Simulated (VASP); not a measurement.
# FeCuSO (P4/nmm) in VASP: a series of runs, part 2 of 2

VASP 6.6.1. Earlier steps stand in the parts before.

### Step 3. Single point, PBE+D3(BJ)

INCAR reads:

```
ALGO = Normal
EDIFF = 1E-6
ENCUT = 700
GGA = PE
GGA_COMPAT = False
ISIF = 2
ISMEAR = -1
IVDW = 12
LASPH = True
LCHARG = False
LREAL = False
LWAVE = False
NBANDS = 57
NELM = 120
PREC = Accurate
SIGMA = 0.1
```

KPOINTS reads:

```
k-points
0
Gamma
  5 5 2
```

POSCAR reads:

```
FeCuSO
1.0
    3.7863880000      0.0000000000      0.0000000000
    0.0000000000      3.7863880000      0.0000000000
    0.0000000000      0.0000000000      8.5646720000
Cu S Fe O
2 2 2 2
Direct
    0.7500000000      0.2500000000      0.5000000000
    0.2500000000      0.7500000000      0.5000000000
    0.2500000000      0.2500000000      0.3442000000
    0.7500000000      0.7500000000      0.6558000000
    0.2500000000      0.7500000000      0.0000000000
    0.7500000000      0.2500000000      0.0000000000
    0.2500000000      0.2500000000      0.9256000000
    0.7500000000      0.7500000000      0.0744000000
```

Potentials or basis: VASP PAW PBE potentials, release 64 (Cu_sv_GW, S, Fe_sv, O).

Launch:

```console
$ cat potpaw_PBE.64/Cu_sv_GW/POTCAR potpaw_PBE.64/S/POTCAR potpaw_PBE.64/Fe_sv/POTCAR potpaw_PBE.64/O/POTCAR > POTCAR
$ mpirun -np 1 vasp_std > vasp.out
```

OUTCAR:

```text
EDIFF = 1E-6
   ENCUT = 700
   GGA = PE
   ISIF = 2
   ISMEAR = -1
   IVDW = 12
   LASPH = True
   LREAL = False
   NELM = 120
   PREC = Accurate
 IVDW          = 12

 ion  position               nearest neighbor table
   1  0.750  0.250  0.500-   3 2.32   4 2.32   4 2.32   3 2.32
   2  0.250  0.750  0.500-   3 2.32   4 2.32   3 2.32   4 2.32
   3  0.250  0.250  0.344-   1 2.32   2 2.32   2 2.32   1 2.32
   4  0.750  0.750  0.656-   1 2.32   2 2.32   1 2.32   2 2.32
   5  0.250  0.750  0.000-   7 2.00   8 2.00   7 2.00   8 2.00
   6  0.750  0.250  0.000-   7 2.00   8 2.00   8 2.00   7 2.00
   7  0.250  0.250  0.926-   5 2.00   6 2.00   5 2.00   6 2.00
   8  0.750  0.750  0.074-   5 2.00   6 2.00   6 2.00   5 2.00

  LATTYP: Found a simple tetragonal cell.
 ALAT       =     3.7863880000
 C/A-ratio  =     2.2619636445

  Lattice vectors:

 A1 = (   3.7863880000,   0.0000000000,   0.0000000000)
 A2 = (   0.0000000000,   3.7863880000,   0.0000000000)
 A3 = (   0.0000000000,   0.0000000000,   8.5646720000)

Analysis of symmetry for initial positions (statically):
=====================================================================
 Subroutine PRICEL returns:
 Original cell was already a primitive cell.

 Routine SETGRP: Setting up the symmetry group for a
 simple tetragonal supercell.

 Subroutine GETGRP returns: Found 16 space group operations
 (whereof  4 operations were pure point group operations)
 out of a pool of 16 trial point group operations.

The static configuration has the point symmetry C_2h.
 The point group associated with its full space group is D_4h.

Analysis of symmetry for dynamics (positions and initial velocities):
=====================================================================
 Subroutine PRICEL returns:
 Original cell was already a primitive cell.

[... 129 lines left out ...]
  Fermi-wavevector in a.u.,A,eV,Ry     =   1.497604  2.830062 30.515407  2.242819
  Thomas-Fermi vector in A             =   2.609471
   LORBIT       =      0    0 simple, 1 ext, 2 COOP (PROOUT), +10 PAW based schemes
   GGA     = PE    functional components
   LHFCALC =     F    Hartree Fock is set to
   AEXX    =    0.0000 exact exchange contribution
   IVDW    =    12    specifies the selected vdW correction
   LEPSILON=     F    determine dielectric tensor
   LRPA    =     F    only Hartree local field effects (RPA)
 non-spin polarized calculation
  energy-cutoff  :      700.00
  volume of cell :      122.79
 maximum number of plane-waves:      5190
 NGX is ok and might be reduce to    36
   NGX = 17   NGY = 17   NGZ = 37

 number of electron      93.9999955 magnetization

 Free energy of the ion-electron system (eV)
  ---------------------------------------------------
  ext. energy  EPLUGINS =         0.00000000
  ---------------------------------------------------
  free energy    TOTEN  =       -43.99576251 eV

  energy without entropy =      -43.57927851  energy(sigma->0) =      -43.78752051

 E-fermi :   4.9180     XC(G=0): -10.4852

 val. band max:        4.8900905913   @ k =   0.0000   0.0000   0.0000
 cond. band min:       4.9314863059   @ k =   0.4000   0.4000   0.5000
 fundamental gap:      0.0413957146
 Fermi energy:         4.9179952249

 k-point     1 :       0.0000    0.0000    0.0000
  band No.  band energies     occupation
      1    -107.5358      2.00000
      2    -107.5310      2.00000
      3     -82.1369      2.00000
      4     -82.1119      2.00000
      5     -64.9398      2.00000
      6     -64.9335      2.00000
[... 709 lines left out ...]
     56      10.3999      0.00000
     57      11.2315      0.00000

------------------------ aborting loop because EDIFF is reached ----------------------------------------

 Edisp (eV)   -1.99446

 E8    (eV) :    -0.7809

  FORCE on cell =-STRESS in cart. coord.  units (eV):
  Direction    XX          YY          ZZ          XY          YZ          ZX
  --------------------------------------------------------------------------------------
  -------------------------------------------------------------------------------------
  Total     -11.24247   -11.24247    -5.30986     0.00000    -0.00000    -0.00000
  in kB    -146.69364  -146.69364   -69.28398     0.00000    -0.00000    -0.00000
  external pressure =     -120.89 kB  Pullay stress =        0.00 kB

 VOLUME and BASIS-vectors are now :
 -----------------------------------------------------------------------------
  energy-cutoff  :      700.00
  volume of cell :      122.79
      direct lattice vectors                 reciprocal lattice vectors
     3.786388000  0.000000000  0.000000000     0.264103943  0.000000000  0.000000000
     0.000000000  3.786388000  0.000000000     0.000000000  0.264103943  0.000000000
     0.000000000  0.000000000  8.564672000     0.000000000  0.000000000  0.116758704

 POSITION                                       TOTAL-FORCE (eV/Angst)
 -----------------------------------------------------------------------------------
      2.83979      0.94660      4.28234         0.000000     -0.000000     -0.000000
      0.94660      2.83979      4.28234        -0.000000      0.000000      0.000000
      0.94660      0.94660      2.94796         0.000000     -0.000000     -0.141638
      2.83979      2.83979      5.61671         0.000000     -0.000000      0.141638
      0.94660      2.83979      0.00000         0.000000     -0.000000     -0.000000
      2.83979      0.94660      0.00000        -0.000000     -0.000000      0.000000
      0.94660      0.94660      7.92746         0.000000     -0.000000      0.827203
      2.83979      2.83979      0.63721        -0.000000     -0.000000     -0.827203
 -----------------------------------------------------------------------------------
    total drift:                                0.000000      0.000000      0.000000

  FREE ENERGIE OF THE ION-ELECTRON SYSTEM (eV)
  ---------------------------------------------------
  free  energy   TOTEN  =       -45.9902221148 eV

  energy  without entropy=      -45.5737381172  energy(sigma->0) =      -45.78198012
```

OSZICAR:

```text
N       E                     dE             d eps       ncg     rms          rms(c)
DAV:   1     0.216999842797E+04    0.21700E+04   -0.64316E+04  2092   0.388E+03
DAV:   2     0.232011567934E+03   -0.19380E+04   -0.18841E+04  2168   0.122E+03
DAV:   3    -0.282987700574E+02   -0.26031E+03   -0.25060E+03  2532   0.519E+02
DAV:   4    -0.519814780810E+02   -0.23683E+02   -0.22970E+02  2712   0.190E+02
[... 13 lines left out ...]
DAV:  18    -0.439958638838E+02    0.31359E-03   -0.44454E-04  2576   0.321E-01    0.175E-01
DAV:  19    -0.439958203544E+02    0.43529E-04   -0.32832E-05  2096   0.469E-02    0.139E-01
DAV:  20    -0.439957760808E+02    0.44274E-04   -0.53214E-05  2088   0.107E-01    0.595E-02
DAV:  21    -0.439957629622E+02    0.13119E-04   -0.37457E-05  1936   0.467E-02    0.112E-02
DAV:  22    -0.439957625106E+02    0.45158E-06   -0.25648E-06  1232   0.304E-02
   1 F= -.45990222E+02 E0= -.45781980E+02  d E =-.416484E+00
```

It took 4.7 min on 1 thread of Intel Xeon Platinum 8375C at 2.90GHz (Ice Lake), shared host; peak memory 0.39 GiB.

What came out:

```
Free energy                : -45.9902 eV
Pressure                   : -12.1 GPa
Largest force              : 0.827 eV/Å
Band gap on the k mesh     : zero (bands 47 and 48 overlap by 0.68 eV)
Dispersion energy per atom : -0.249 eV
```

Forces on the atoms (eV/Å):
```
Cu   0.000  0.000  0.000
Cu   0.000  0.000  0.000
S    0.000  0.000 -0.142
S    0.000  0.000  0.142
Fe   0.000  0.000  0.000
Fe   0.000  0.000  0.000
O    0.000  0.000  0.827
O    0.000  0.000 -0.827
```

Stress tensor (GPa, compression positive):
```
-14.67   0.00   0.00
  0.00 -14.67   0.00
  0.00   0.00  -6.93
```

Caveat: the k points lie up to 0.37 Å⁻¹ apart, too coarse for converged energies and pressures of a metal; the run has no spin polarisation; semilocal functionals often make such compounds metallic where correlation or magnetic order opens a gap, which also shifts bond lengths. With open d or f shells a metallic result of PBE can be an artefact of self-interaction; +U or a hybrid may open a gap.
